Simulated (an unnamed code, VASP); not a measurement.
# Two plane-wave programs on KBr

INCAR

```
SYSTEM = KBr
ALGO     = Normal         ! electronic algorithm
EDIFF    = 1E-6           ! SCF threshold, eV
ENCUT    = 520            ! plane-wave cutoff, eV
GGA      = PE             ! functional
GGA_COMPAT= .False.      
ISIF     = 2              ! what is computed and relaxed
ISMEAR   = 0              ! smearing method
LASPH    = .True.         ! aspherical terms in the spheres
LCHARG   = .False.        ! write CHGCAR
LORBIT   = 11             ! projections on sites
LORBMOM  = .True.       
LREAL    = .False.        ! projectors in reciprocal space
LSORBIT  = .True.         ! spin-orbit coupling
LWAVE    = .False.        ! write WAVECAR
MAGMOM   = 0 0 0 0 0 0    ! initial moments
NBANDS   = 28             ! bands
NELM     = 150            ! most SCF steps
PREC     = Accurate       ! precision mode
SIGMA    = 0.01           ! smearing width, eV
```

KPOINTS

```
k-points
0
Gamma
  6 6 6
  0 0 0
```

Contents of POSCAR:

```
KBr
1.0
    3.9758688753      0.0000000000      0.0000000000
    0.0000000000      3.9758688753      0.0000000000
    0.0000000000      0.0000000000      3.9758688753
K Br
1 1
Direct
    0.0000000000      0.0000000000      0.0000000000
    0.5000000000      0.5000000000      0.5000000000
```

Input for the unnamed code:

```yaml
crystal:
  lattice:
    - [3.9758688753, 0.0, 0.0]
    - [0.0, 3.9758688753, 0.0]
    - [0.0, 0.0, 3.9758688753]
  atoms:
    - { symbol: K, position: [0.0, 0.0, 0.0] }
    - { symbol: Br, position: [0.5, 0.5, 0.5] }
kpoints:
  mp_grid: { grid: [6, 6, 6] }
  band_path:
    path:
      - [0.0, 0.0, 0.0]
      - [0.0, 0.5, 0.0]
      - [0.5, 0.5, 0.0]
      - [0.5, 0.5, 0.5]
      - [0.0, 0.5, 0.5]
    npoints: 1
hamiltonian:
  xc: pbe
scf:
  occupations: { method: fixed }
  n_extra_bands: 8
magnetization:
  noncollinear: true
  spin_orbit: true
output:
  forces: true
  stress: true
  eigenvalues: true
  write_density: true
  write_potential: true
  elf: true
  volumetric_format: npy
```

Alike in both runs: task single point; functional PBE; k mesh 6 × 6 × 6; non-collinear spin, spin-orbit coupling.

|  | VASP | unnamed code |
| --- | --- | --- |
| version | VASP 6.6.1 | unnamed code |
| potentials or method | VASP PAW PBE potentials, release 64 (K_sv, Br) | plane waves, PAW |
| plane-wave cutoff (eV) | 520 | 420 |
| occupations | gaussian, width 0.01 eV | fixed |
| valence electrons in the cell | 16 | 16 |

|  | VASP | unnamed code | unnamed code less VASP |
| --- | --- | --- | --- |
| pressure (GPa) | 0.9 | 0.8 | -0.03 |

Time and hardware:

- unnamed code: 4 s of wall time on 2 threads of an Arm Neoverse V2, started by `dft run input.yaml --threads 2 --pin off --max-ram 2211MiB --backend cpu --events-out ev --progress --plain --runs-dir out`.

Each run was timed once on a host shared with other jobs, which can slow it. A time includes anything else that the run computed. The unnamed code was a development build.
